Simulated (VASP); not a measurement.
# MgO (P1) in VASP: further runs, part 2 of 2

VASP 6.6.1. Earlier steps stand in the parts before.

**3. Single point, LDA (the part above a cut slid along it)**

Contents of INCAR:

```
SYSTEM = MgO
PREC = Accurate ; ENCUT = 520
EDIFF = 1E-6 ; ISMEAR = 0
SIGMA = 0.05 ; LREAL = .False.
LASPH = .True. ; NELM = 60
ALGO = Normal ; ISIF = 2
LWAVE = .False. ; LCHARG = .False.
NBANDS = 36
```

Contents of KPOINTS:

```
regular mesh
0
Gamma
  9 9 2
  0 0 0
```

Contents of POSCAR:

```
MgO
1.0
    2.0806186598     -2.0806186598      0.0000000000
    2.0806186598      0.0000000000     -2.0806186598
    9.4485773754      9.1885000429      8.9284227104
Mg O
6 6
Direct
    1.0000000000     -0.0424569839      0.3396558715
    0.3333333333      0.3097461200      0.1886977064
    0.6666666667      0.6053399121      0.4906140366
    1.0000000000      0.9009337042      0.7925303668
    0.3333333333      0.2531368081      0.6415722017
    0.6666666667      0.6619492240      0.0377395413
    0.6666666667      0.6336445681      0.2641767889
    0.0000000000     -0.0141523280      0.1132186238
    0.3333333333      0.2814414641      0.4151349540
    0.6666666667      0.5770352561      0.7170512842
    1.0000000000      0.9292383601      0.5660931191
    0.3333333333      0.2248321522      0.8680094493
```

Potentials or basis: VASP PAW LDA potentials, release 64 (Mg, O).

Command:

```sh
$ cat potpaw_LDA.64/Mg/POTCAR potpaw_LDA.64/O/POTCAR > POTCAR
$ mpirun -np 1 vasp_std > vasp.out
```

OUTCAR:

```text
SYSTEM = MgO
   PREC = Accurate
   ENCUT = 520
   EDIFF = 1E-6
   ISMEAR = 0
   LREAL = .False.
   LASPH = .True.
   NELM = 60
   ISIF = 2

 ion  position               nearest neighbor table
   1  0.000  0.958  0.340-   9 2.08   9 2.08   9 2.08   7 2.08   7 2.08   7 2.08   2 2.94   3 2.94
                             3 2.94   2 2.94   3 2.94   2 2.94
   2  0.333  0.310  0.189-   7 2.08   7 2.08   7 2.08   8 2.08   8 2.08   8 2.08   1 2.94   6 2.94
                             6 2.94   1 2.94   1 2.94   6 2.94
   3  0.667  0.605  0.491-  11 2.08  11 2.08  11 2.08   9 2.08   9 2.08   9 2.08   5 2.94   5 2.94
                             1 2.94   1 2.94   1 2.94   5 2.94
   4  0.000  0.901  0.793-  12 2.08  12 2.08  12 2.08  10 2.08  10 2.08  10 2.08   5 2.94   5 2.94
                             5 2.94
   5  0.333  0.253  0.642-  10 2.08  10 2.08  10 2.08  11 2.08  11 2.08  11 2.08   4 2.94   3 2.94
                             3 2.94   4 2.94   4 2.94   3 2.94
   6  0.667  0.662  0.038-   8 2.08   8 2.08   8 2.08   2 2.94   2 2.94   2 2.94
   7  0.667  0.634  0.264-   2 2.08   2 2.08   2 2.08   1 2.08   1 2.08   1 2.08
   8  0.000  0.986  0.113-   6 2.08   6 2.08   6 2.08   2 2.08   2 2.08   2 2.08
   9  0.333  0.281  0.415-   1 2.08   1 2.08   1 2.08   3 2.08   3 2.08   3 2.08
  10  0.667  0.577  0.717-   5 2.08   5 2.08   5 2.08   4 2.08   4 2.08   4 2.08
  11  0.000  0.929  0.566-   3 2.08   3 2.08   3 2.08   5 2.08   5 2.08   5 2.08
  12  0.333  0.225  0.868-   4 2.08   4 2.08   4 2.08

  LATTYP: Found a base centered monoclinic cell.
 ALAT       =     2.9424391268
 B/A-ratio  =     1.7320508076
 C/A-ratio  =     5.4102048580
 COS(beta)  =    -0.0231044856

  Lattice vectors:

 A1 = (  -2.0806186598,   2.0806186598,   0.0000000000)
 A2 = (   0.0000000000,  -2.0806186598,   2.0806186598)
 A3 = (   9.4485773754,   9.1885000429,   8.9284227104)

Analysis of symmetry for initial positions (statically):
=====================================================================
 Subroutine PRICEL returns:
 Original cell was already a primitive cell.

 Routine SETGRP: Setting up the symmetry group for a
 base centered monoclinic supercell.

 Subroutine GETGRP returns: Found  1 space group operations
 (whereof  1 operations were pure point group operations)
 out of a pool of  4 trial point group operations.

The static configuration has the point symmetry C_1 .

Analysis of symmetry for dynamics (positions and initial velocities):
=====================================================================
 Subroutine PRICEL returns:
 Original cell was already a primitive cell.

 Routine SETGRP: Setting up the symmetry group for a
 base centered monoclinic supercell.

 Subroutine GETGRP returns: Found  1 space group operations
 (whereof  1 operations were pure point group operations)
 out of a pool of  4 trial point group operations.

The dynamic configuration has the point symmetry C_1 .

 Subroutine INISYM returns: Found  1 space group operations
 (whereof  1 operations are pure point group operations),
 and found     1 'primitive' translations

----------------------------------------------------------------------------------------

                                     Primitive cell

  volume of cell :     119.3303

[... 94 lines left out ...]
   dimension x,y,z NGXF=    48 NGYF=   48 NGZF=  240
   ions per type =               6   6
   NGX,Y,Z   is equivalent  to a cutoff of  13.56, 13.56, 12.53 a.u.
   NGXF,Y,Z  is equivalent  to a cutoff of  27.12, 27.12, 25.06 a.u.
 SYSTEM =  MgO
   PREC   = accura    normal or accurate (medium, high low for compatibility)
   ISTART =      0    job   : 0-new  1-cont  2-samecut
   ICHARG =      2    charge: 1-file 2-atom 10-const
   ISPIN  =      1    spin polarized calculation?
   LNONCOLLINEAR =      F non collinear calculations
   LSORBIT =      F    spin-orbit coupling
   LASPH  =      T    aspherical Exc in radial PAW
   ENCUT  =  520.0 eV  38.22 Ry    6.18 a.u.   5.47  5.47 29.60*2*pi/ulx,y,z
   NELM   =     60;   NELMIN=  2; NELMDL= -5     # of ELM steps
   EDIFF  = 0.1E-05   stopping-criterion for ELM
   LREAL  =      F    real-space projection
   EDIFFG = 0.1E-04   stopping-criterion for IOM
   NSW    =      0    number of steps for IOM
   IBRION =     -1    ionic relax: 0-MD 1-quasi-New 2-CG
   NFREE  =      0    steps in history (QN), initial steepest desc. (CG)
   ISIF   =      2    stress and relaxation
   ISYM   =      2    0-nonsym 1-usesym 2-fastsym
   POTIM  = 0.5000    time-step for ionic-motion
   TEBEG  =    0.0;   TEEND  =   0.0 temperature during run
   PSTRESS=    0.0 pullay stress
   NELECT =      48.0000    total number of electrons
   NUPDOWN=      -1.0000    fix difference up-down
   EMIN   =  10.00;   EMAX   =-10.00  energy-range for DOS
   EFERMI =   0.00;   METHOD = LEGACY
   ISMEAR =     0;   SIGMA  =   0.05  broadening in eV -4-tet -1-fermi 0-gaus
   EFERMI_NEDOS =   21; number of points for ismear=-14 and -15
   IALGO  =     38    algorithm
   IMIX   =      4    mixing-type and parameters
     AMIX     =   0.40;   BMIX     =  1.00
     AMIX_MAG =   1.60;   BMIX_MAG =  1.00
  volume/ion in A,a.u.               =       9.94        67.11
  Fermi-wavevector in a.u.,A,eV,Ry     =   1.208477  2.283690 19.870166  1.460416
  Thomas-Fermi vector in A             =   2.344083
   LORBIT       =      0    0 simple, 1 ext, 2 COOP (PROOUT), +10 PAW based schemes
   GGA     = CA    functional components
   LHFCALC =     F    Hartree Fock is set to
   AEXX    =    0.0000 exact exchange contribution
   IVDW    =     0    specifies the selected vdW correction
   LEPSILON=     F    determine dielectric tensor
   LRPA    =     F    only Hartree local field effects (RPA)
 non-spin polarized calculation
 Gauss-broadening in eV      SIGMA  =   0.05
  energy-cutoff  :      520.00
  volume of cell :      119.33
 maximum number of plane-waves:      3276
 NGX is ok and might be reduce to    24

 number of electron      48.0000000 magnetization

 Free energy of the ion-electron system (eV)
  ---------------------------------------------------
  ext. energy  EPLUGINS =         0.00000000
  ---------------------------------------------------
  free energy    TOTEN  =       -76.12151879 eV

  energy without entropy =      -76.11591169  energy(sigma->0) =      -76.11871524

 E-fermi :   4.9258     XC(G=0): -11.2307

 val. band max:        4.9211772109   @ k =   0.1111  -0.1111  -0.0000
 cond. band min:       4.9814840565   @ k =  -0.2222  -0.2222   0.5000
 fundamental gap:      0.0603068456
 Fermi energy:         4.9258460517

 k-point     1 :       0.0000    0.0000    0.0000
  band No.  band energies     occupation
      1     -16.5293      2.00000
      2     -15.4717      2.00000
      3     -14.5956      2.00000
      4     -13.7470      2.00000
      5     -12.8280      2.00000
      6     -10.9863      2.00000
[... 925 lines left out ...]
     35      14.0604      0.00000
     36      14.4602      0.00000

 [... further k-points ...]

------------------------ aborting loop because EDIFF is reached ----------------------------------------

  FORCE on cell =-STRESS in cart. coord.  units (eV):
  Direction    XX          YY          ZZ          XY          YZ          ZX
  --------------------------------------------------------------------------------------
  -------------------------------------------------------------------------------------
  Total       -2.1496713     -2.1816825     -2.3472236     -2.9776237     -2.7906884     -2.9336694
  in kB      -28.8623561    -29.2921512    -31.5147739    -39.9787807    -37.4689117    -39.3886326
  external PRESSURE =     -29.8897604 kB  Pullay stress =       0.0000000 kB

 VOLUME and BASIS-vectors are now :
 -----------------------------------------------------------------------------
  energy-cutoff  :      520.00
  volume of cell :      119.33
      direct lattice vectors                 reciprocal lattice vectors
     2.080618660 -2.080618660  0.000000000     0.160208759 -0.320417518  0.160208759
     2.080618660  0.000000000 -2.080618660     0.155674105  0.155674105 -0.324952172
     9.448577375  9.188500043  8.928422710     0.036277230  0.036277230  0.036277230

 POSITION                                       TOTAL-FORCE (eV/Angst)
 -----------------------------------------------------------------------------------
      5.20155      3.12093      1.04031         0.402272      0.402371      0.402481
      3.12093      1.04031      1.04031         0.465013      0.465290      0.466101
      7.28217      3.12093      3.12093         0.395276      0.395239      0.395144
      9.36278      7.28217      5.20155         1.112453      1.116590      1.119972
      7.28217      5.20155      5.20155         0.385806      0.385956      0.385480
      3.12093     -1.04031     -1.04031        -1.131014     -1.133759     -1.168964
      5.20155      1.04031      1.04031        -0.392609     -0.391994     -0.391714
      3.12093      1.04031     -1.04031        -0.318131     -0.302845     -0.297626
      5.20155      3.12093      3.12093        -0.395134     -0.395022     -0.395002
      9.36278      5.20155      5.20155        -0.437050     -0.439649     -0.442378
      7.28217      5.20155      3.12093        -0.396382     -0.396407     -0.396518
      9.36278      7.28217      7.28217         0.309499      0.294229      0.323025
 -----------------------------------------------------------------------------------
    total drift:                               -0.000001     -0.000136      0.000597

  FREE ENERGIE OF THE ION-ELECTRON SYSTEM (eV)
  ---------------------------------------------------
  free  energy   TOTEN  =       -76.1215187909 eV

  energy  without entropy=      -76.1159116862  energy(sigma->0) =      -76.11871524
```

Wall time 5.1 min (1 thread of Intel Xeon Platinum 8124M at 3.00GHz (Skylake/Cascade Lake), shared host); peak memory 0.39 GiB.

What came out:

```yaml
Free_energy: -76.1215 eV
Pressure: -3.0 GPa
Largest_force: 1.983 eV/Å
Band_gap_on_the_k_mesh: zero (bands 24 and 25 overlap by 0.25 eV)
```

Forces on the atoms (eV/Å):
```
Mg   0.402  0.402  0.402
Mg   0.465  0.465  0.466
Mg   0.395  0.395  0.395
Mg   1.112  1.117  1.120
Mg   0.386  0.386  0.385
Mg  -1.131 -1.134 -1.169
O   -0.393 -0.392 -0.392
O   -0.318 -0.303 -0.298
O   -0.395 -0.395 -0.395
O   -0.437 -0.440 -0.442
O   -0.396 -0.396 -0.397
O    0.309  0.294  0.323
```

Caveat: the cell differs from its parent crystal (the part above a cut slid along it); semilocal functionals underestimate gaps, and a narrow one can read as zero; forces of over 1 eV/Å act on the atoms, so gaps and moduli don't describe the material at rest.

**4. Single point, LDA (the part above a cut slid along it)**

Contents of INCAR:

```
SYSTEM = MgO
PREC     = Accurate       ! precision mode
ENCUT    = 520            ! plane-wave cutoff, eV
EDIFF    = 1E-6           ! SCF threshold, eV
ISMEAR   = 0              ! smearing method
SIGMA    = 0.05           ! smearing width, eV
LREAL    = .False.        ! projectors in reciprocal space
LASPH    = .True.         ! aspherical terms in the spheres
NELM     = 80             ! most SCF steps
ALGO     = Normal         ! electronic algorithm
ISIF     = 2              ! what is computed and relaxed
LWAVE    = .False.        ! write WAVECAR
LCHARG   = .False.        ! write CHGCAR
GGA      = CA             ! functional
NBANDS   = 36             ! bands
```

Contents of KPOINTS:

```
Automatic mesh
0
Gamma
  9 9 2
  0 0 0
```

Contents of POSCAR:

```
MgO
1.0
    2.0806186598     -2.0806186598      0.0000000000
    2.0806186598      0.0000000000     -2.0806186598
   10.4592100578      9.9390553928      9.4189007279
Mg O
6 6
Direct
    1.0000000000     -0.0785016248      0.3140064992
    0.3333333333      0.2897213195      0.1744480551
    0.6666666667      0.5532754308      0.4535649433
    1.0000000000      0.8168295421      0.7326818316
    0.3333333333      0.1850524865      0.5931233875
    0.6666666667      0.6579442639      0.0348896110
    0.6666666667      0.6056098474      0.2442272772
    0.0000000000     -0.0261672083      0.1046688331
    0.3333333333      0.2373869030      0.3837857213
    0.6666666667      0.5009410143      0.6629026095
    1.0000000000      0.8691639586      0.5233441654
    0.3333333333      0.1327180699      0.8024610536
```

Command:

```sh
$ cat potpaw_LDA.64/Mg/POTCAR potpaw_LDA.64/O/POTCAR > POTCAR
$ mpirun -np 1 vasp_std > vasp.out
```

It took 6.6 min on 1 thread of Intel Xeon Platinum 8124M at 3.00GHz (Skylake/Cascade Lake), shared host; peak memory 0.41 GiB.

Results (log left out):

| Property | Result |
| --- | --- |
| Free energy | -74.8795 eV |
| Pressure | -1.8 GPa |
| Largest force | 1.332 eV/Å |
| Band gap on the k mesh | zero (bands 24 and 25 overlap by 0.50 eV) |

Forces in eV/Å, atoms in the order of the input:
```
Mg   0.382  0.382  0.382
Mg   0.435  0.435  0.435
Mg   0.383  0.383  0.383
Mg   0.769  0.769  0.769
Mg   0.386  0.386  0.386
Mg  -0.312 -0.310 -0.315
O   -0.377 -0.377 -0.377
O   -0.093 -0.091 -0.091
O   -0.381 -0.381 -0.381
O   -0.451 -0.451 -0.451
O   -0.385 -0.385 -0.385
O   -0.357 -0.360 -0.355
```

Stress tensor (GPa, compression positive):
```
-1.83 -0.76 -0.77
-0.76 -1.82 -0.74
-0.77 -0.74 -1.86
```

Levels at points of the mesh, in eV from the Fermi level:
```tsv
k point	band 21	band 22	band 23	band 24	band 25	band 26	band 27	band 28
(0.00, 0.00, 0.00)	-1.00	-1.00	-0.59	0.45	0.45	2.62	3.67	4.65
(0.00, 0.00, 0.50)	-1.00	-1.00	-0.54	0.45	0.45	2.57	3.76	4.60
```

Caveat: the cell differs from its parent crystal (the part above a cut slid along it); semilocal functionals underestimate gaps, and a narrow one can read as zero; forces of over 1 eV/Å act on the atoms, so gaps and moduli don't describe the material at rest.

**5. The runs side by side**

| cell | gap on the mesh (eV) | pressure (GPa) | largest force (eV/Å) |
| --- | --- | --- | --- |
| a = 2.942, b = 2.942, c = 15.953 Å, angles 86.0, 88.0, 60.0°, 12 atoms | none | -2.9 | 2.02 |
| a = 2.942, b = 2.942, c = 15.919 Å, angles 88.7, 89.3, 60.0°, 12 atoms | none | -3.0 | 1.98 |
| a = 2.942, b = 2.942, c = 17.231 Å, angles 87.6, 88.8, 60.0°, 12 atoms | none | -1.8 | 1.33 |

Alike in all rows: task single point; level LDA; potentials or basis VASP PAW LDA potentials, release 64 (Mg, O); no spin polarisation; k mesh 9 × 9 × 2; cutoff (eV) 520; smearing gaussian 0.05 eV.

Caveats: semilocal functionals underestimate gaps, and a narrow one can read as zero; forces of over 1 eV/Å act on the atoms, so gaps and moduli don't describe the material at rest.

Absolute energies hang on the potentials; compare differences alone.

The gap in the log of VASP goes by the Fermi energy; the results here count the filled bands.